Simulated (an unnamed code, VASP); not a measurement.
## One calculation of SiSn2Ge3, two programs

Contents of INCAR:

```
PREC     = Accurate       # precision mode
ENCUT    = 600            # plane-wave cutoff, eV
EDIFF    = 1E-6           # SCF threshold, eV
ISMEAR   = 0              # smearing method
SIGMA    = 0.1            # smearing width, eV
LREAL    = False          # projectors in reciprocal space
LASPH    = True           # aspherical terms in the spheres
NELM     = 80             # most SCF steps
ALGO     = Normal         # electronic algorithm
ISIF     = 3              # what is computed and relaxed
LWAVE    = False          # write WAVECAR
LCHARG   = False          # write CHGCAR
GGA      = PE             # functional
IBRION   = 2              # ionic algorithm
NSW      = 90             # ionic steps
EDIFFG   = -0.04          # ionic threshold
```

KPOINTS

```
Automatic mesh
0
Gamma
  4 4 4
```

Contents of POSCAR:

```
SiSn2Ge3
1.0
   -2.8156116200      2.8156116200      4.2227181900
    2.8156116200     -2.8156116200      4.2227181900
    2.8156116200      2.8156116200     -4.2227181900
Si Sn Ge
1 2 3
Direct
    0.0000000000      0.0000000000      0.0000000000
    0.2500000000      0.7500000000      0.5000000000
    0.7500000000      0.2500000000      0.5000000000
    0.7954310400      0.7954310400      0.0000000000
    0.2045689600      0.2045689600      0.0000000000
    0.5000000000      0.5000000000      0.0000000000
```

Input for the unnamed code:

```yaml
crystal:
  lattice:
    - [-2.81561162, 2.81561162, 4.22271819]
    - [2.81561162, -2.81561162, 4.22271819]
    - [2.81561162, 2.81561162, -4.22271819]
  atoms:
    - { symbol: Si, position: [0.0, 0.0, 0.0] }
    - { symbol: Sn, position: [0.25, 0.75, 0.5] }
    - { symbol: Sn, position: [0.75, 0.25, 0.5] }
    - { symbol: Ge, position: [0.79543104, 0.79543104, 0.0] }
    - { symbol: Ge, position: [0.20456896, 0.20456896, 0.0] }
    - { symbol: Ge, position: [0.5, 0.5, 0.0] }
basis:
  ecutwfc: 420
kpoints:
  mp_grid: { grid: [4, 4, 4] }
hamiltonian:
  xc: pbe
scf:
  occupations: { method: gaussian, width: 0.1 }
  lower_state_search: "off"
output:
  forces: true
  stress: true
  eigenvalues: true
relax:
  adjacent_minimum: "off"
  f_tol: 0.04
  max_steps: 70
  cell: { stress_tol: 0.4 }
```

Alike in both runs: task relaxation of cell and atoms; functional PBE; k mesh 4 × 4 × 4; occupations gaussian, width 0.1 eV; no spin polarisation.

|  | VASP | unnamed code |
| --- | --- | --- |
| version | VASP 6.6.1 | unnamed code |
| potentials or method | VASP PAW PBE potentials, release 64 (Si, Sn_d, Ge_d), cutoff 600 eV | scalar-relativistic, plane waves, PAW |
| valence electrons in the cell | 74 | 74 |

|  | VASP | unnamed code | unnamed code less VASP |
| --- | --- | --- | --- |
| gap on the k mesh at the Fermi level, each at its own relaxed structure (eV) | none | none | - |
| relaxed volume (Å³/atom) | 26.81 | 27.27 | +0.458 |
| relaxed length of the cell vector where the two differ most in proportion (Å) | 6.430 | 6.436 | +0.0065 |

A gap of «none» marks a metal or a gap that the smearing closes.

The k mesh is coarse, so the values compare programs but aren't converged. Noted on VASP's run: the volume moved by over 15 %.

Run times:

|  | unnamed code | VASP |
| --- | --- | --- |
| wall time | 112 s | not given |
| run on | 1 thread | 1 core |
| processor | Intel Xeon at 2.5 GHz (Skylake/Cascade Lake) | AMD EPYC 7R13 |
| launch command | `dft run input.yaml --threads 1 --pin off --max-ram 2560MiB --backend cpu --events-out ev --progress --plain --runs-dir out` | `mpirun -np 1 vasp_std > vasp.out` |

Each time is that of a single run on a host shared with other jobs, which can slow it. The unnamed code's time covers its whole relaxation, of 9 steps. The unnamed code was a development build.
